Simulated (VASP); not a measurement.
# Sn4O7 (a cell with a defect) in VASP: a series of runs

Sn4O7 (a cell with a defect) is run at these levels: LDA; tasks: single point.

Program: VASP 6.6.1. These are calculated values, not measurements. Logs are shortened: lines on timing, memory, paths and dates and some standing lists are left out, and cuts for length are marked.

## Step 1: The cell of the first run

The cell holds a defect, 11 atoms: a = 5.614 Å, b = 5.614 Å, c = 5.811 Å, α = 90.00°, β = 118.88°, γ = 90.00°.

## Step 2: Single point, LDA

The input, INCAR:

```
SYSTEM = Sn4O7
PREC = Accurate
ENCUT = 520
EDIFF = 1E-7
ISMEAR = 0
SIGMA = 0.05
LREAL = .False.
LASPH = .True.
NELM = 100
ALGO = Normal
ISIF = 2
LWAVE = .False.
LCHARG = .False.
GGA = CA
NBANDS = 60
NELECT = 96.0
```

The input, KPOINTS:

```
Automatic mesh
0
Gamma
  6 4 6
  0 0 0
```

The input, POSCAR:

```
Sn4O7
1.0
    3.9697699592     -3.9697699592      0.0000000000
    3.9697699592      3.9697699592      0.0000000000
   -1.9848849796      1.9848849796      5.0882634188
Sn O
4 7
Direct
    1.0000000000      0.2500000000      0.5000000000
    0.5000000000      0.7500000000      0.5000000000
    0.5000000000      0.5000000000      0.0000000000
    0.0000000000      0.0000000000      0.0000000000
    0.7970126936      0.0000000000      0.5940253873
    0.1873132743      0.2083250000      0.9579765486
    0.7029873064      0.7500000000      0.9059746127
    0.7029873064      0.5000000000      0.4059746127
    0.2029873064      0.0000000000      0.4059746127
    0.7970126936      0.2500000000      0.0940253873
    0.2970126936      0.7500000000      0.0940253873
```

Potentials or basis: VASP PAW LDA potentials, release 64 (Sn_d, O).

Launch:

```
$ cat potpaw_LDA.64/Sn_d/POTCAR potpaw_LDA.64/O/POTCAR > POTCAR
$ mpirun -np 1 vasp_std > vasp.out
```

OUTCAR:

```text
SYSTEM = Sn4O7
   PREC = Accurate
   ENCUT = 520
   EDIFF = 1E-7
   ISMEAR = 0
   LREAL = .False.
   LASPH = .True.
   NELM = 100
   ISIF = 2
   GGA = CA
   NELECT = 96.0

 ion  position               nearest neighbor table
   1  0.000  0.250  0.500-   8 2.04   5 2.04   9 2.04  10 2.07   6 2.35   3 3.23   3 3.23   4 3.23
                             4 3.23
   2  0.500  0.750  0.500-   5 2.04   9 2.04   8 2.04   7 2.07  11 2.07   4 3.23   4 3.23   3 3.23
                             3 3.23
   3  0.500  0.500  0.000-  10 2.04   7 2.04  11 2.04   8 2.07   6 2.33   1 3.23   1 3.23   2 3.23
                             2 3.23
   4  0.000  0.000  0.000-   6 1.67   7 2.04  11 2.04  10 2.04   5 2.07   9 2.07   2 3.23   2 3.23
                             1 3.23   1 3.23
   5  0.797  0.000  0.594-   2 2.04   1 2.04   4 2.07
   6  0.187  0.208  0.958-   4 1.67   3 2.33   1 2.35
   7  0.703  0.750  0.906-   4 2.04   3 2.04   2 2.07
   8  0.703  0.500  0.406-   1 2.04   2 2.04   3 2.07
   9  0.203  0.000  0.406-   2 2.04   1 2.04   4 2.07
  10  0.797  0.250  0.094-   3 2.04   4 2.04   1 2.07
  11  0.297  0.750  0.094-   4 2.04   3 2.04   2 2.07

  LATTYP: Found a base centered orthorhombic cell.
 ALAT       =     5.6141025158
 B/A-ratio  =     1.8126720716
 C/A-ratio  =     1.0000000000

  Lattice vectors:

 A1 = (  -1.9848849796,   1.9848849796,  -5.0882634188)
 A2 = (  -1.9848849796,   1.9848849796,   5.0882634188)
 A3 = (   3.9697699592,   3.9697699592,   0.0000000000)

Analysis of symmetry for initial positions (statically):
=====================================================================
 Subroutine PRICEL returns:
 Original cell was already a primitive cell.

 Routine SETGRP: Setting up the symmetry group for a
 base centered orthorhombic supercell.

 Subroutine GETGRP returns: Found  1 space group operations
 (whereof  1 operations were pure point group operations)
 out of a pool of  8 trial point group operations.

The static configuration has the point symmetry C_1 .

Analysis of symmetry for dynamics (positions and initial velocities):
=====================================================================
 Subroutine PRICEL returns:
 Original cell was already a primitive cell.

 Routine SETGRP: Setting up the symmetry group for a
 base centered orthorhombic supercell.

 Subroutine GETGRP returns: Found  1 space group operations
 (whereof  1 operations were pure point group operations)
 out of a pool of  8 trial point group operations.

The dynamic configuration has the point symmetry C_1 .

 Subroutine INISYM returns: Found  1 space group operations
 (whereof  1 operations are pure point group operations),
 and found     1 'primitive' translations

----------------------------------------------------------------------------------------

                                     Primitive cell

  volume of cell :     160.3726

  direct lattice vectors                    reciprocal lattice vectors
     3.969769959 -3.969769959  0.000000000     0.125951883 -0.125951883  0.098265353
     3.969769959  3.969769959  0.000000000     0.125951883  0.125951883  0.000000000
    -1.984884980  1.984884980  5.088263419     0.000000000  0.000000000  0.196530706

  length of vectors
     5.614102516  5.614102516  5.811192768     0.203430167  0.178122861  0.196530706

  position of ions in fractional coordinates (direct lattice)
     0.000000000  0.250000000  0.500000000
     0.500000000  0.750000000  0.500000000
     0.500000000  0.500000000  0.000000000
     0.000000000  0.000000000  0.000000000
     0.797012694  0.000000000  0.594025387
     0.187313274  0.208325000  0.957976549
     0.702987306  0.750000000  0.905974613
     0.702987306  0.500000000  0.405974613
     0.202987306  0.000000000  0.405974613
     0.797012694  0.250000000  0.094025387
     0.297012694  0.750000000  0.094025387

  ion indices of the primitive-cell ions
   primitive index   ion index
                 1           1
                 2           2
                 3           3
                 4           4
                 5           5
                 6           6
                 7           7
                 8           8
                 9           9
                10          10
                11          11

----------------------------------------------------------------------------------------

 KPOINTS: Automatic mesh

Automatic generation of k-mesh.
 Grid dimensions read from file:
 generate k-points for:    6    4    6

 Generating k-lattice:

  Cartesian coordinates                     Fractional coordinates (reciprocal lattice)
     0.020991980 -0.020991980  0.016377559     0.166666667  0.000000000  0.000000000
     0.031487971  0.031487971  0.000000000     0.000000000  0.250000000  0.000000000
     0.000000000  0.000000000  0.032755118     0.000000000  0.000000000  0.166666667

  Length of vectors
     0.033905028  0.044530715  0.032755118

  Shift w.r.t. Gamma in fractional coordinates (k-lattice)
     0.000000000  0.000000000  0.000000000

 Subroutine IBZKPT returns following result:
 ===========================================

 Found     76 irreducible k-points:

 Following reciprocal coordinates:
            Coordinates               Weight
  0.000000  0.000000  0.000000      1.000000
  0.166667  0.000000  0.000000      2.000000
  0.166667  0.000000 -0.166667      2.000000
  0.333333  0.000000  0.000000      2.000000
  0.333333  0.000000 -0.333333      2.000000
  0.500000  0.000000  0.000000      1.000000
[... 16 lines left out ...]
  0.333333  0.500000 -0.333333      2.000000
  0.500000  0.500000  0.000000      1.000000
 [... further k-points ...]
   k-points           NKPTS =     76   k-points in BZ     NKDIM =     76   number of bands    NBANDS=     60
   number of dos      NEDOS =    301   number of ions     NIONS =     11
   total plane-waves  NPLWV =  84672
   dimension x,y,z NGX =    42 NGY =   42 NGZ =   48
   dimension x,y,z NGXF=    84 NGYF=   84 NGZF=   96
   ions per type =               4   7
   NGX,Y,Z   is equivalent  to a cutoff of  12.44, 12.44, 13.73 a.u.
   NGXF,Y,Z  is equivalent  to a cutoff of  24.87, 24.87, 27.46 a.u.
 SYSTEM =  Sn4O7
   PREC   = accura    normal or accurate (medium, high low for compatibility)
   ISTART =      0    job   : 0-new  1-cont  2-samecut
   ICHARG =      2    charge: 1-file 2-atom 10-const
   ISPIN  =      1    spin polarized calculation?
   LNONCOLLINEAR =      F non collinear calculations
   LSORBIT =      F    spin-orbit coupling
   LASPH  =      T    aspherical Exc in radial PAW
   ENCUT  =  520.0 eV  38.22 Ry    6.18 a.u.  10.44 10.44 10.80*2*pi/ulx,y,z
   NELM   =    100;   NELMIN=  2; NELMDL= -5     # of ELM steps
   EDIFF  = 0.1E-06   stopping-criterion for ELM
   LREAL  =      F    real-space projection
   EDIFFG = 0.1E-05   stopping-criterion for IOM
   NSW    =      0    number of steps for IOM
   IBRION =     -1    ionic relax: 0-MD 1-quasi-New 2-CG
   NFREE  =      0    steps in history (QN), initial steepest desc. (CG)
   ISIF   =      2    stress and relaxation
   ISYM   =      2    0-nonsym 1-usesym 2-fastsym
   POTIM  = 0.5000    time-step for ionic-motion
   TEBEG  =    0.0;   TEEND  =   0.0 temperature during run
   PSTRESS=    0.0 pullay stress
   NELECT =      96.0000    total number of electrons
   NUPDOWN=      -1.0000    fix difference up-down
   EMIN   =  10.00;   EMAX   =-10.00  energy-range for DOS
   EFERMI =   0.00;   METHOD = LEGACY
   ISMEAR =     0;   SIGMA  =   0.05  broadening in eV -4-tet -1-fermi 0-gaus
   EFERMI_NEDOS =   21; number of points for ismear=-14 and -15
   IALGO  =     38    algorithm
   IMIX   =      4    mixing-type and parameters
     AMIX     =   0.40;   BMIX     =  1.00
     AMIX_MAG =   1.60;   BMIX_MAG =  1.00
  volume/ion in A,a.u.               =      14.58        98.39
  Fermi-wavevector in a.u.,A,eV,Ry     =   1.379712  2.607278 25.900127  1.903606
  Thomas-Fermi vector in A             =   2.504656
   LORBIT       =      0    0 simple, 1 ext, 2 COOP (PROOUT), +10 PAW based schemes
   GGA     = CA    functional components
   LHFCALC =     F    Hartree Fock is set to
   AEXX    =    0.0000 exact exchange contribution
   IVDW    =     0    specifies the selected vdW correction
   LEPSILON=     F    determine dielectric tensor
   LRPA    =     F    only Hartree local field effects (RPA)
 non-spin polarized calculation
 Gauss-broadening in eV      SIGMA  =   0.05
  energy-cutoff  :      520.00
  volume of cell :      160.37
 maximum number of plane-waves:      4352
 NGX is ok and might be reduce to    42

 number of electron      96.0000007 magnetization

 Free energy of the ion-electron system (eV)
  ---------------------------------------------------
  ext. energy  EPLUGINS =         0.00000000
  ---------------------------------------------------
  free energy    TOTEN  =       -80.73061247 eV

  energy without entropy =      -80.72794948  energy(sigma->0) =      -80.72928097

 E-fermi :   3.7089     XC(G=0): -10.4811

 val. band max:        3.6983816583   @ k =   0.0000   0.0000   0.5000
 cond. band min:       3.7435678346   @ k =   0.1667   0.0000  -0.1667
 fundamental gap:      0.0451861762
 Fermi energy:         3.7089174217

 k-point     1 :       0.0000    0.0000    0.0000
  band No.  band energies     occupation
      1     -17.2696      2.00000
      2     -16.8491      2.00000
      3     -16.6848      2.00000
      4     -16.5931      2.00000
      5     -16.4430      2.00000
      6     -16.3530      2.00000
[... 52 lines left out ...]
     59      13.3257      0.00000
     60      13.7614      0.00000

 k-point     2 :       0.1667    0.0000    0.0000
  band No.  band energies     occupation
      1     -17.2607      2.00000
      2     -16.8401      2.00000
      3     -16.6737      2.00000
      4     -16.6058      2.00000
      5     -16.4560      2.00000
      6     -16.3673      2.00000
[... 52 lines left out ...]
     59      13.3839      0.00000
     60      13.7774      0.00000

 k-point     3 :       0.1667    0.0000   -0.1667
  band No.  band energies     occupation
      1     -17.2621      2.00000
      2     -16.8390      2.00000
      3     -16.6988      2.00000
      4     -16.5911      2.00000
      5     -16.4701      2.00000
      6     -16.3435      2.00000
[... 1312 lines left out ...]
     59      13.3814      0.00000
     60      13.9193      0.00000

 k-point    24 :       0.5000    0.5000    0.0000
  band No.  band energies     occupation
      1     -17.2698      2.00000
      2     -16.8830      2.00000
      3     -16.6698      2.00000
      4     -16.5350      2.00000
      5     -16.4412      2.00000
      6     -16.4067      2.00000
[... 52 lines left out ...]
     59      13.6476      0.00000
     60      14.2681      0.00000

 [... further k-points ...]

------------------------ aborting loop because EDIFF is reached ----------------------------------------

  FORCE on cell =-STRESS in cart. coord.  units (eV):
  Direction    XX          YY          ZZ          XY          YZ          ZX
  --------------------------------------------------------------------------------------
  -------------------------------------------------------------------------------------
  Total       -6.8672367    -23.7341550    -21.9391912      0.0377612     -0.0060003     -2.0812899
  in kB      -68.6060378   -237.1123047   -219.1800048      0.3772473     -0.0599449    -20.7927966
  external PRESSURE =    -174.9661158 kB  Pullay stress =       0.0000000 kB

 VOLUME and BASIS-vectors are now :
 -----------------------------------------------------------------------------
  energy-cutoff  :      520.00
  volume of cell :      160.37
      direct lattice vectors                 reciprocal lattice vectors
     3.969769959 -3.969769959  0.000000000     0.125951883 -0.125951883  0.098265353
     3.969769959  3.969769959  0.000000000     0.125951883  0.125951883  0.000000000
    -1.984884980  1.984884980  5.088263419     0.000000000  0.000000000  0.196530706

 POSITION                                       TOTAL-FORCE (eV/Angst)
 -----------------------------------------------------------------------------------
      0.00000      1.98488      2.54413        -3.262956      0.062150      0.413321
      3.96977      1.98488      2.54413         3.026207     -0.037363     -0.155617
      3.96977      0.00000      0.00000        -1.096578     -0.120367      2.506785
      0.00000      0.00000      0.00000       -10.715804      0.118986      0.543142
      1.98488     -1.98488      3.02256        -0.295404     -0.017268     -0.457849
     -0.33088      1.98488      4.87444        15.396062      0.013343     -3.223770
      3.96977      1.98488      4.60984        -2.171755      0.013005     -1.240943
      3.96977     -0.00000      2.06571         0.097885     -0.128202      0.501871
      0.00000     -0.00000      2.06571        -0.203874      0.097527      0.825618
      3.96977     -1.98488      0.47843        -0.171482      0.897321      0.096574
      3.96977      1.98488      0.47843        -0.602302     -0.899133      0.190868
 -----------------------------------------------------------------------------------
    total drift:                                0.000387     -0.000205      0.000226

  FREE ENERGIE OF THE ION-ELECTRON SYSTEM (eV)
  ---------------------------------------------------
  free  energy   TOTEN  =       -80.7306124665 eV

  energy  without entropy=      -80.7279494827  energy(sigma->0) =      -80.72928097
```

Run time: 10 min. Hardware: 1 thread of Intel Xeon 6975P-C (Granite Rapids), shared host; peak memory 0.58 GiB.

Results:

| Item | Value |
| --- | --- |
| Free energy | -80.7306 eV |
| Largest force | 15.730 eV/Å |

Forces in eV/Å, atoms in the order of the input:
```
Sn   -3.263   0.062   0.413
Sn    3.026  -0.037  -0.156
Sn   -1.097  -0.120   2.507
Sn  -10.716   0.119   0.543
O    -0.295  -0.017  -0.458
O    15.396   0.013  -3.224
O    -2.172   0.013  -1.241
O     0.098  -0.128   0.502
O    -0.204   0.098   0.826
O    -0.171   0.897   0.097
O    -0.602  -0.899   0.191
```

Caveat: the cell carries a net charge on a neutralising background, which shifts energy and pressure; the cell differs from its parent crystal (atoms taken out, atom 6 moved -0.167 of the way to it and -0.000 Å across, host rigid); the cell is charged against a uniform background, so pressure and absolute levels hang on convention; spin-orbit coupling is left out, which moves the levels of the heavy elements.

## Step 3: Single point, LDA

The input, INCAR:

```
SYSTEM = Sn4O7
PREC = Accurate
ENCUT = 520
EDIFF = 1E-6
ISMEAR = 0
SIGMA = 0.05
LREAL = .FALSE.
LASPH = .TRUE.
NELM = 100
ALGO = Normal
ISIF = 2
LWAVE = .FALSE.
LCHARG = .FALSE.
GGA = CA
NBANDS = 60
NELECT = 96.0
```

The input, KPOINTS:

```
regular mesh
0
G
  6 4 6
  0 0 0
```

POSCAR: that of step 2 with these lines changed.

```diff
@@ -13,3 +13,3 @@
     0.7970126936      0.0000000000      0.5940253873
-    0.1873132743      0.2083250000      0.9579765486
+    0.3271793305      0.2791212807      1.0961160995
     0.7029873064      0.7500000000      0.9059746127
```

Potentials or basis: VASP PAW LDA potentials, release 64 (Sn_d, O).

Launch:

```
$ cat potpaw_LDA.64/Sn_d/POTCAR potpaw_LDA.64/O/POTCAR > POTCAR
$ mpirun -np 1 vasp_std > vasp.out
```

Wall time 20 min (1 thread of Intel Xeon 8481C, shared host); peak memory 0.58 GiB.

Results (log left out):

| Property | Result |
| --- | --- |
| Free energy | -80.9768 eV |
| Largest force | 5.932 eV/Å |

Forces in eV/Å, atoms in the order of the input:
```
Sn  -1.954  0.117 -1.205
Sn   2.330  0.031 -0.422
Sn   3.947 -0.099  0.500
Sn   1.325  0.106  0.068
O    1.378 -0.037  1.088
O   -5.709  0.056 -1.610
O   -2.235  0.022 -1.304
O    0.729 -0.209  1.588
O   -0.296 -0.058  0.989
O    0.401 -0.584  0.118
O    0.084  0.655  0.191
```

Levels at points of the mesh, in eV from the Fermi level:
| k point | band 45 | band 46 | band 47 | band 48 | band 49 | band 50 | band 51 | band 52 |
| --- | --- | --- | --- | --- | --- | --- | --- | --- |
| (0.00, 0.00, 0.00) | -0.93 | -0.91 | -0.67 | -0.47 | 0.08 | 2.61 | 3.47 | 3.71 |
| (0.50, 0.00, 0.00) | -1.19 | -1.01 | -0.67 | -0.20 | 0.44 | 1.87 | 3.57 | 4.48 |
| (0.50, 0.00, 0.50) | -1.06 | -0.89 | -0.49 | -0.22 | 0.29 | 2.00 | 3.36 | 4.44 |
| (0.00, 0.50, 0.00) | -1.06 | -0.75 | -0.73 | -0.19 | 0.36 | 1.70 | 3.78 | 4.54 |
| (0.50, 0.50, 0.00) | -1.25 | -0.97 | -0.82 | -0.73 | 0.62 | 1.90 | 4.13 | 4.54 |
| (0.50, 0.50, 0.50) | -1.21 | -1.04 | -0.75 | -0.63 | 0.43 | 2.08 | 3.72 | 4.51 |
| (0.00, 0.00, 0.50) | -0.96 | -0.83 | -0.70 | 0.04 | 0.46 | 2.22 | 2.77 | 4.23 |
| (0.00, 0.50, 0.50) | -1.00 | -0.86 | -0.75 | -0.20 | 0.41 | 2.19 | 3.17 | 4.38 |

Caveat: the cell carries a net charge on a neutralising background, which shifts energy and pressure; the cell differs from its parent crystal (atoms taken out, atom 6 moved -0.167 of the way to it and +0.900 Å across, host rigid); the cell is charged against a uniform background, so pressure and absolute levels hang on convention; spin-orbit coupling is left out, which moves the levels of the heavy elements.
